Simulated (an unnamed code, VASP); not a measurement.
**V in VASP and in the unnamed code**

```
V
1.0
    -1.46365    1.46365    1.46365
     1.46365   -1.46365    1.46365
     1.46365    1.46365   -1.46365
V
1
Direct
  0.00000 0.00000 0.00000
```

Alike in both runs: task single point; functional LDA; k mesh 15 × 15 × 15; no spin polarisation.

|  | VASP | unnamed code |
| --- | --- | --- |
| version | VASP 6.6.1 | unnamed code |
| potentials or method | VASP PAW LDA potentials, release 64 (V_sv), cutoff 520 eV | plane waves (420 eV) with PAW, scalar-relativistic |
| occupations | methfessel-paxton of order 1, width 0.2 eV | cold, width 0.2 eV |
| valence electrons in the cell | 13 | 13 |

```csv
,VASP,unnamed code,unnamed code less VASP
pressure (GPa),0.2,-0.4,-0.54
```

LDA's correlation is that of Perdew and Zunger in VASP and of Perdew and Wang (1992) in the unnamed code.

How long it took:

- unnamed code: 0.59 s of wall time on 2 threads of an Arm Neoverse V2, started by `dft run input.yaml --threads 2 --pin off --max-ram 5120MiB --backend cpu --events-out ev --progress --plain --runs-dir out`.

Each time is that of a single run on a shared host, so it is rough. A run may also have computed things that aren't shown. The unnamed code was a development build.
